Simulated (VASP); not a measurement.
# CoO (R-3m) in VASP: further runs, part 2 of 3

VASP 6.6.1.

## (3) Single point, PBEsol

INCAR reads:

```
PREC = Accurate
ENCUT = 520
EDIFF = 1E-6
ISMEAR = -1
SIGMA = 0.05
LREAL = F
LASPH = T
NELM = 60
ALGO = Normal
ISIF = 2
LWAVE = F
LCHARG = T
GGA = PS
LELF = T
LVHAR = T
NBANDS = 14
```

KPOINTS reads:

```
Automatic mesh
0
Gamma
  11 11 11
```

POSCAR reads:

```
CoO
1.0
    1.5054695445      0.8691832468      2.4399269062
   -1.5054695445      0.8691832468      2.4399269062
    0.0000000000     -1.7383664936      2.4399269062
Co O
1 1
Direct
    0.0000000000      0.0000000000      0.0000000000
    0.5000000000      0.5000000000      0.5000000000
```

Potentials or basis: VASP PAW PBE potentials, release 64 (Co, O).

Command:

```bash
cat potpaw_PBE.64/Co/POTCAR potpaw_PBE.64/O/POTCAR > POTCAR
mpirun -np 1 vasp_std > vasp.out
```

OUTCAR:

```text
PREC = Accurate
   ENCUT = 520
   EDIFF = 1E-6
   ISMEAR = -1
   LREAL = F
   LASPH = T
   NELM = 60
   ISIF = 2
   GGA = PS

 ion  position               nearest neighbor table
   1  0.000  0.000  0.000-   2 2.12   2 2.12   2 2.12   2 2.12   2 2.12   2 2.12
   2  0.500  0.500  0.500-   1 2.12   1 2.12   1 2.12   1 2.12   1 2.12   1 2.12

  LATTYP: Found a trigonal (rhomboedric) cell.
 ALAT       =     2.9958573687
 COS(alpha) =     0.4949531368

  Lattice vectors:

 A1 = (   1.5054695445,   0.8691832468,   2.4399269062)
 A2 = (  -1.5054695445,   0.8691832468,   2.4399269062)
 A3 = (   0.0000000000,  -1.7383664936,   2.4399269062)

Analysis of symmetry for initial positions (statically):
=====================================================================
 Subroutine PRICEL returns:
 Original cell was already a primitive cell.

 Routine SETGRP: Setting up the symmetry group for a
 trigonal (rhombohedral) supercell.

 Subroutine GETGRP returns: Found 12 space group operations
 (whereof 12 operations were pure point group operations)
 out of a pool of 12 trial point group operations.

The static configuration has the point symmetry D_3d.

Analysis of symmetry for dynamics (positions and initial velocities):
=====================================================================
 Subroutine PRICEL returns:
 Original cell was already a primitive cell.

 Routine SETGRP: Setting up the symmetry group for a
 trigonal (rhombohedral) supercell.

 Subroutine GETGRP returns: Found 12 space group operations
 (whereof 12 operations were pure point group operations)
 out of a pool of 12 trial point group operations.

The dynamic configuration has the point symmetry D_3d.

 Subroutine INISYM returns: Found 12 space group operations
 (whereof 12 operations are pure point group operations),
 and found     1 'primitive' translations

----------------------------------------------------------------------------------------

                                     Primitive cell

  volume of cell :      19.1563

  direct lattice vectors                    reciprocal lattice vectors
     1.505469544  0.869183247  2.439926906     0.332122295  0.191750896  0.136616114
    -1.505469544  0.869183247  2.439926906    -0.332122295  0.191750896  0.136616114
     0.000000000 -1.738366494  2.439926906     0.000000000 -0.383501793  0.136616114

  length of vectors
     2.995857369  2.995857369  2.995857369     0.407108816  0.407108816  0.407108816

  position of ions in fractional coordinates (direct lattice)
     0.000000000  0.000000000  0.000000000
     0.500000000  0.500000000  0.500000000

  ion indices of the primitive-cell ions
   primitive index   ion index
                 1           1
                 2           2

----------------------------------------------------------------------------------------

 KPOINTS: Automatic mesh

Automatic generation of k-mesh.
 Grid dimensions read from file:
 generate k-points for:   11   11   11

 Generating k-lattice:

  Cartesian coordinates                     Fractional coordinates (reciprocal lattice)
     0.030192936  0.017431900  0.012419647     0.090909091  0.000000000  0.000000000
    -0.030192936  0.017431900  0.012419647     0.000000000  0.090909091  0.000000000
     0.000000000 -0.034863799  0.012419647     0.000000000  0.000000000  0.090909091

  Length of vectors
[... 38 lines left out ...]
   number of dos      NEDOS =    301   number of ions     NIONS =      2
   total plane-waves  NPLWV =  13824
   dimension x,y,z NGX =    24 NGY =   24 NGZ =   24
   dimension x,y,z NGXF=    48 NGYF=   48 NGZF=   48
   ions per type =               1   1
   NGX,Y,Z   is equivalent  to a cutoff of  13.32, 13.32, 13.32 a.u.
   NGXF,Y,Z  is equivalent  to a cutoff of  26.64, 26.64, 26.64 a.u.
 SYSTEM =  unknown system
   PREC   = accura    normal or accurate (medium, high low for compatibility)
   ISTART =      0    job   : 0-new  1-cont  2-samecut
   ICHARG =      2    charge: 1-file 2-atom 10-const
   ISPIN  =      1    spin polarized calculation?
   LNONCOLLINEAR =      F non collinear calculations
   LSORBIT =      F    spin-orbit coupling
   LASPH  =      T    aspherical Exc in radial PAW
   ENCUT  =  520.0 eV  38.22 Ry    6.18 a.u.   5.57  5.57  5.57*2*pi/ulx,y,z
   NELM   =     60;   NELMIN=  2; NELMDL= -5     # of ELM steps
   EDIFF  = 0.1E-05   stopping-criterion for ELM
   LREAL  =      F    real-space projection
   EDIFFG = 0.1E-04   stopping-criterion for IOM
   NSW    =      0    number of steps for IOM
   IBRION =     -1    ionic relax: 0-MD 1-quasi-New 2-CG
   NFREE  =      0    steps in history (QN), initial steepest desc. (CG)
   ISIF   =      2    stress and relaxation
   ISYM   =      2    0-nonsym 1-usesym 2-fastsym
   POTIM  = 0.5000    time-step for ionic-motion
   TEBEG  =    0.0;   TEEND  =   0.0 temperature during run
   PSTRESS=    0.0 pullay stress
   NELECT =      15.0000    total number of electrons
   NUPDOWN=      -1.0000    fix difference up-down
   EMIN   =  10.00;   EMAX   =-10.00  energy-range for DOS
   EFERMI =   0.00;   METHOD = LEGACY
   ISMEAR =    -1;   SIGMA  =   0.05  broadening in eV -4-tet -1-fermi 0-gaus
   EFERMI_NEDOS =   21; number of points for ismear=-14 and -15
   IALGO  =     38    algorithm
   IMIX   =      4    mixing-type and parameters
     AMIX     =   0.40;   BMIX     =  1.00
     AMIX_MAG =   1.60;   BMIX_MAG =  1.00
  volume/ion in A,a.u.               =       9.58        64.64
  Fermi-wavevector in a.u.,A,eV,Ry     =   1.508927  2.851458 30.978555  2.276860
  Thomas-Fermi vector in A             =   2.619316
   LORBIT       =      0    0 simple, 1 ext, 2 COOP (PROOUT), +10 PAW based schemes
   GGA     = PS    functional components
   LHFCALC =     F    Hartree Fock is set to
   AEXX    =    0.0000 exact exchange contribution
   IVDW    =     0    specifies the selected vdW correction
   LEPSILON=     F    determine dielectric tensor
   LRPA    =     F    only Hartree local field effects (RPA)
 non-spin polarized calculation
  energy-cutoff  :      520.00
  volume of cell :       19.16
 maximum number of plane-waves:       532
   NGX = 11   NGY = 11   NGZ = 11

 number of electron      15.0000006 magnetization

 Free energy of the ion-electron system (eV)
  ---------------------------------------------------
  ext. energy  EPLUGINS =         0.00000000
  ---------------------------------------------------
  free energy    TOTEN  =       -13.51076198 eV

  energy without entropy =      -13.46811591  energy(sigma->0) =      -13.48943894

 E-fermi :   7.6563     XC(G=0): -12.7289

 val. band max:        7.6553913759   @ k =  -0.1818   0.2727   0.1818
 cond. band min:       7.6564763053   @ k =  -0.3636   0.3636   0.0000
 fundamental gap:      0.0010849295
 Fermi energy:         7.6562550670

 k-point     1 :       0.0000    0.0000    0.0000
  band No.  band energies     occupation
      1     -12.6484      2.00000
      2       4.3158      2.00000
      3       4.3158      2.00000
      4       4.3631      2.00000
      5       6.3083      2.00000
      6       6.3083      2.00000
      7       6.3449      2.00000
      8       6.5872      2.00000
      9       6.5872      2.00000
     10       8.9673      0.00000
     11      24.5565      0.00000
     12      26.2131      0.00000
     13      26.2131      0.00000
     14      26.4153      0.00000
[... 377 lines left out ...]
      1     -11.9157      2.00000
      2       1.1972      2.00000
      3       2.7141      2.00000
      4       2.9134      2.00000
      5       6.7262      2.00000
      6       7.0228      1.99999
      7       7.0383      1.99999
      8       7.3974      1.98877
      9       8.8227      0.00000
     10      12.5429      0.00000
     11      19.5821      0.00000
     12      20.7869      0.00000
     13      24.0876      0.00000
     14      27.5906      0.00000

 [... further k-points ...]

------------------------ aborting loop because EDIFF is reached ----------------------------------------

  FORCE on cell =-STRESS in cart. coord.  units (eV):
  Direction    XX          YY          ZZ          XY          YZ          ZX
  --------------------------------------------------------------------------------------
  -------------------------------------------------------------------------------------
  Total       -3.2591070     -3.2591070     -3.2122550      0.0000000      0.0000000      0.0000000
  in kB     -272.5824056   -272.5824057   -268.6638358      0.0000000      0.0000000      0.0000000
  external PRESSURE =    -271.2762157 kB  Pullay stress =       0.0000000 kB

 VOLUME and BASIS-vectors are now :
 -----------------------------------------------------------------------------
  energy-cutoff  :      520.00
  volume of cell :       19.16
      direct lattice vectors                 reciprocal lattice vectors
     1.505469544  0.869183247  2.439926906     0.332122295  0.191750896  0.136616114
    -1.505469544  0.869183247  2.439926906    -0.332122295  0.191750896  0.136616114
     0.000000000 -1.738366494  2.439926906     0.000000000 -0.383501793  0.136616114

 POSITION                                       TOTAL-FORCE (eV/Angst)
 -----------------------------------------------------------------------------------
      0.00000      0.00000      0.00000        -0.000000     -0.000000      0.000000
      0.00000      0.00000      3.65989         0.000000      0.000000     -0.000000
 -----------------------------------------------------------------------------------
    total drift:                               -0.000000      0.000000     -0.000000

  FREE ENERGIE OF THE ION-ELECTRON SYSTEM (eV)
  ---------------------------------------------------
  free  energy   TOTEN  =       -13.5107619805 eV

  energy  without entropy=      -13.4681159081  energy(sigma->0) =      -13.48943894
```

It took 14 s on 1 thread of Intel Xeon 6975P-C (Granite Rapids), shared host; peak memory 0.17 GiB.

Results:

| Quantity | Value |
| --- | --- |
| Free energy | -13.5108 eV |
| Pressure | -27.1 GPa |
| Band gap on the k mesh | zero (an odd number of electrons rules out a gap without spin polarisation) |

Stress tensor (GPa, compression positive):
```
-27.26   0.00   0.00
  0.00 -27.26   0.00
  0.00   0.00 -26.87
```

Levels at points of the mesh, in eV from the Fermi level:
```
           k point  band 3  band 4  band 5  band 6  band 7  band 8  band 9  band 10  band 11  band 12
(0.00, 0.00, 0.00)   -3.34   -3.29   -1.35   -1.35   -1.31   -1.07   -1.07     1.31    16.90    18.56
```

Caveat: the cell stands under tension; the PAW data sets were made with another functional, which shifts forces and pressure a little; an odd number of electrons without spin polarisation forces a metal; a magnetic or distorted state may lie lower; the run has no spin polarisation; semilocal functionals often make such compounds metallic where correlation or magnetic order opens a gap, which also shifts bond lengths.

## (4) Single point, PBEsol, collinear spin, zero start

INCAR reads:

```
SYSTEM = CoO
ALGO     = Normal         ! electronic algorithm
EDIFF    = 1E-7           ! SCF threshold, eV
ENCUT    = 520            ! plane-wave cutoff, eV
GGA      = PS             ! functional
ISIF     = 2              ! what is computed and relaxed
ISMEAR   = -1             ! smearing method
ISPIN    = 2              ! spin polarisation
LASPH    = .TRUE.         ! aspherical terms in the spheres
LCHARG   = .FALSE.        ! write CHGCAR
LMAXMIX  = 4              ! l up to which the mixer works
LORBIT   = 11             ! projections on sites
LREAL    = .FALSE.        ! projectors in reciprocal space
LWAVE    = .FALSE.        ! write WAVECAR
MAGMOM   = 0 0            ! initial moments
NBANDS   = 18             ! bands
NELM     = 150            ! most SCF steps
NUPDOWN  = 0.0            ! fixed moment
PREC     = Accurate       ! precision mode
SIGMA    = 0.05           ! smearing width, eV
```

KPOINTS reads:

```
k-points
0
G
  9 9 9
  0 0 0
```

POSCAR is that of step 3.

Potentials or basis: VASP PAW PBE potentials, release 64 (Co, O).

Command:

```bash
cat potpaw_PBE.64/Co/POTCAR potpaw_PBE.64/O/POTCAR > POTCAR
mpirun -np 1 vasp_std > vasp.out
```

OUTCAR:

```text
SYSTEM = CoO
   EDIFF = 1E-7
   ENCUT = 520
   GGA = PS
   ISIF = 2
   ISMEAR = -1
   ISPIN = 2
   LASPH = .TRUE.
   LORBIT = 11
   LREAL = .FALSE.
   NELM = 150
   NUPDOWN = 0.0
   PREC = Accurate

 ion  position               nearest neighbor table
   1  0.000  0.000  0.000-   2 2.12   2 2.12   2 2.12   2 2.12   2 2.12   2 2.12
   2  0.500  0.500  0.500-   1 2.12   1 2.12   1 2.12   1 2.12   1 2.12   1 2.12

  LATTYP: Found a trigonal (rhomboedric) cell.
 ALAT       =     2.9958573687
 COS(alpha) =     0.4949531368

  Lattice vectors:

 A1 = (   1.5054695445,   0.8691832468,   2.4399269062)
 A2 = (  -1.5054695445,   0.8691832468,   2.4399269062)
 A3 = (   0.0000000000,  -1.7383664936,   2.4399269062)

Analysis of symmetry for initial positions (statically):
=====================================================================
 Subroutine PRICEL returns:
 Original cell was already a primitive cell.

 Routine SETGRP: Setting up the symmetry group for a
 trigonal (rhombohedral) supercell.

 Subroutine GETGRP returns: Found 12 space group operations
 (whereof 12 operations were pure point group operations)
 out of a pool of 12 trial point group operations.

The static configuration has the point symmetry D_3d.

Analysis of symmetry for dynamics (positions and initial velocities):
=====================================================================
 Subroutine PRICEL returns:
 Original cell was already a primitive cell.

 Routine SETGRP: Setting up the symmetry group for a
 trigonal (rhombohedral) supercell.

 Subroutine GETGRP returns: Found 12 space group operations
 (whereof 12 operations were pure point group operations)
 out of a pool of 12 trial point group operations.

The dynamic configuration has the point symmetry D_3d.

Analysis of structural, dynamic, and magnetic symmetry:
=====================================================================
 Subroutine PRICEL returns:
 Original cell was already a primitive cell.

[... 151 lines left out ...]
  ext. energy  EPLUGINS =         0.00000000
  ---------------------------------------------------
  free energy    TOTEN  =       -13.51358886 eV

  energy without entropy =      -13.47761867  energy(sigma->0) =      -13.49560376

 E-fermi :   7.6830     XC(G=0): -12.7284

 val. band max:        7.6750246676   @ k =  -0.3333   0.3333   0.3333
 cond. band min:       7.7028631911   @ k =  -0.2222  -0.4444   0.1111
 fundamental gap:      0.0278385235
 Fermi energy:         7.6830235282

 spin component 1

 k-point     1 :       0.0000    0.0000    0.0000
  band No.  band energies     occupation
      1     -12.6568      1.00000
      2       4.3059      1.00000
      3       4.3059      1.00000
      4       4.3532      1.00000
      5       6.3200      1.00000
      6       6.3200      1.00000
[... 493 lines left out ...]
     17      39.1860      0.00000
     18      39.2254      0.00000

 [... further k-points ...]

 spin component 2

 k-point     1 :       0.0000    0.0000    0.0000
  band No.  band energies     occupation
      1     -12.6568      1.00000
      2       4.3059      1.00000
      3       4.3059      1.00000
      4       4.3532      1.00000
      5       6.3200      1.00000
      6       6.3200      1.00000
[... 493 lines left out ...]
     17      39.1860      0.00000
     18      39.2254      0.00000

 [... further k-points ...]

------------------------ aborting loop because EDIFF is reached ----------------------------------------

  FORCE on cell =-STRESS in cart. coord.  units (eV):
  Direction    XX          YY          ZZ          XY          YZ          ZX
  --------------------------------------------------------------------------------------
  -------------------------------------------------------------------------------------
  Total       -3.2846366     -3.2846366     -3.2333539      0.0000000     -0.0000000      0.0000000
  in kB     -274.7176276   -274.7176276   -270.4284828      0.0000000     -0.0000000      0.0000000
  external PRESSURE =    -273.2879127 kB  Pullay stress =       0.0000000 kB

 VOLUME and BASIS-vectors are now :
 -----------------------------------------------------------------------------
  energy-cutoff  :      520.00
  volume of cell :       19.16
      direct lattice vectors                 reciprocal lattice vectors
     1.505469544  0.869183247  2.439926906     0.332122295  0.191750896  0.136616114
    -1.505469544  0.869183247  2.439926906    -0.332122295  0.191750896  0.136616114
     0.000000000 -1.738366494  2.439926906     0.000000000 -0.383501793  0.136616114

 POSITION                                       TOTAL-FORCE (eV/Angst)
 -----------------------------------------------------------------------------------
      0.00000      0.00000      0.00000         0.000000     -0.000000     -0.000000
      0.00000      0.00000      3.65989        -0.000000      0.000000      0.000000
 -----------------------------------------------------------------------------------
    total drift:                               -0.000000      0.000000     -0.000000

  FREE ENERGIE OF THE ION-ELECTRON SYSTEM (eV)
  ---------------------------------------------------
  free  energy   TOTEN  =       -13.5135888586 eV

  energy  without entropy=      -13.4776186697  energy(sigma->0) =      -13.49560376

 total charge

# of ion       s       p       d       tot
------------------------------------------
    1        0.278   0.332   7.319   7.930
    2        1.555   3.334   0.000   4.890
--------------------------------------------------
tot          1.834   3.666   7.319  12.819

 magnetization (x)

# of ion       s       p       d       tot
------------------------------------------
    1       -0.000  -0.000   0.000   0.000
    2        0.000  -0.000   0.000  -0.000
--------------------------------------------------
tot          0.000  -0.000   0.000  -0.000
```

OSZICAR:

```text
N       E                     dE             d eps       ncg     rms          rms(c)
DAV:   1     0.739879299594E+02    0.73988E+02   -0.64676E+03  6432   0.951E+02
DAV:   2    -0.111675670245E+02   -0.85155E+02   -0.74038E+02  6388   0.219E+02
DAV:   3    -0.156301328554E+02   -0.44626E+01   -0.42653E+01  7110   0.527E+01
DAV:   4    -0.156756665402E+02   -0.45534E-01   -0.45465E-01  7464   0.510E+00
DAV:   5    -0.156767332595E+02   -0.10667E-02   -0.10665E-02  7506   0.791E-01    0.125E+01
DAV:   6    -0.157174841299E+02   -0.40751E-01   -0.15465E+01  7500   0.545E+01    0.160E+01
DAV:   7    -0.136467771791E+02    0.20707E+01   -0.11168E+01  7414   0.485E+01    0.479E+00
DAV:   8    -0.135277358183E+02    0.11904E+00   -0.51856E-01  8114   0.958E+00    0.121E+00
DAV:   9    -0.135135427100E+02    0.14193E-01   -0.49012E-02  8484   0.314E+00    0.173E-01
DAV:  10    -0.135135670980E+02   -0.24388E-04   -0.23303E-03  8220   0.456E-01    0.696E-02
DAV:  11    -0.135135906685E+02   -0.23570E-04   -0.75001E-05  7924   0.858E-02    0.335E-02
DAV:  12    -0.135135898444E+02    0.82401E-06   -0.36953E-06  7792   0.205E-02    0.104E-02
DAV:  13    -0.135135889263E+02    0.91812E-06   -0.21445E-06  8376   0.234E-02    0.399E-03
DAV:  14    -0.135135888586E+02    0.67767E-07   -0.77907E-08  5254   0.234E-03
   1 F= -.13513589E+02 E0= -.13495604E+02  d E =-.359702E-01  mag=     0.0000
```

It took 21 s on 1 thread of Intel Xeon 6975P-C (Granite Rapids), shared host; peak memory 0.18 GiB.

Results:

```
Free energy                                           : -13.5136 eV
Pressure                                              : -27.3 GPa
Net moment                                            : 0.00 μB per cell
Valence electrons inside the program's atomic spheres : Co 7.93; O 4.89
```

Caveat: the cell stands under tension; the PAW data sets were made with another functional, which shifts forces and pressure a little; the total moment is fixed, so each spin has its own Fermi level.

[end of part 2 of 3]
